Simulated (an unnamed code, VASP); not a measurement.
**Mg23ZnO24: VASP beside the unnamed code**

```
CELL_PARAMETERS angstrom
-4.96168 2.86463 -4.98288
4.96168 -2.86463 -4.98288
-4.96168 -8.59388 4.98288
ATOMIC_POSITIONS crystal
Zn 0.99726 0.82945 0.83342
Mg 0.50218 0.33461 0.83339
Mg 0.16626 0.49828 0.66740
Mg 0.66523 0.99777 0.66585
Mg 0.33213 0.16530 0.49996
Mg 0.83115 0.66554 0.49993
Mg 0.49835 0.83187 0.33286
Mg 0.99872 0.33224 0.33364
Mg 0.66545 0.49850 0.16668
Mg 0.16480 0.99889 0.16663
Mg 0.83283 0.16518 0.00072
Mg 0.33194 0.66400 0.99923
Mg 0.58253 0.75018 0.83320
Mg 0.08352 0.24700 0.83318
Mg 0.74940 0.41454 0.66592
Mg 0.24936 0.91710 0.66786
Mg 0.91549 0.08192 0.49982
Mg 0.41508 0.58192 0.50006
Mg 0.08221 0.74883 0.33376
Mg 0.58189 0.24838 0.33307
Mg 0.24905 0.41522 0.16681
Mg 0.74856 0.91518 0.16648
Mg 0.41507 0.08253 0.99871
Mg 0.91682 0.58184 0.00075
O 0.79430 0.62681 0.83334
O 0.30269 0.13573 0.83329
O 0.96618 0.29822 0.66691
O 0.46527 0.79907 0.66650
O 0.13223 0.96543 0.50039
O 0.63187 0.46519 0.49985
O 0.29871 0.63191 0.33332
O 0.79863 0.13188 0.33322
O 0.46522 0.29811 0.16629
O 0.96564 0.79867 0.16681
O 0.63224 0.96580 0.99999
O 0.13242 0.46434 0.99966
O 0.38335 0.54989 0.83333
O 0.88136 0.04906 0.83323
O 0.54961 0.21493 0.66606
O 0.04917 0.71458 0.66576
O 0.71515 0.88196 0.49947
O 0.21540 0.38206 0.50030
O 0.88190 0.54886 0.33366
O 0.38169 0.04852 0.33301
O 0.04909 0.21569 0.16712
O 0.54842 0.71509 0.16620
O 0.21684 0.88212 0.00077
O 0.71683 0.38206 0.00062
```

Alike in both runs: functional PBE; k mesh 2 × 2 × 2; occupations gaussian, width 0.05 eV; collinear spin.

The unnamed code relaxed the structure, and its values are those at the end. VASP's run is a single point on that final structure, the one shown.

|  | VASP | unnamed code |
| --- | --- | --- |
| version | VASP 6.6.1 | unnamed code |
| potentials or method | VASP PAW PBE potentials, release 64 (Zn, Mg, O) | scalar-relativistic, plane waves, PAW |
| plane-wave cutoff (eV) | 520 | 420 |
| valence electrons in the cell | 202 | 386 |

|  | VASP | unnamed code | unnamed code less VASP |
| --- | --- | --- | --- |
| rms of the force components (eV/Å) | 0.015 | 0.007 | -0.0078 |
| net moment per atom (μB) | 0.00 | 0.00 | 0.000 |

VASP's potentials hold 202 valence electrons a cell and the unnamed code's 386, so a difference there can come from the potentials and not from the codes. The unnamed code's warnings: seeded moment not kept.

The k mesh is coarse, so the values compare programs but aren't converged.

How long it took:

|  | VASP | unnamed code |
| --- | --- | --- |
| wall time | not given | 244 s |
| run on | 1 MPI rank | 4 threads |
| processor | AMD EPYC 7R13 (Zen 3) | Arm Neoverse N1 |
| GPUs | 1 NVIDIA H100 GPU | none |
| launch command | `mpirun -np 1 vasp_std > vasp.out` | `dft run input.yaml --threads 4 --pin off --max-ram 10240MiB --backend cpu --events-out ev --progress --plain --runs-dir out` |

Each run was timed once on a host shared with other jobs, which can slow it. The unnamed code's time covers its whole relaxation, of 4 steps. The unnamed code was a development build.
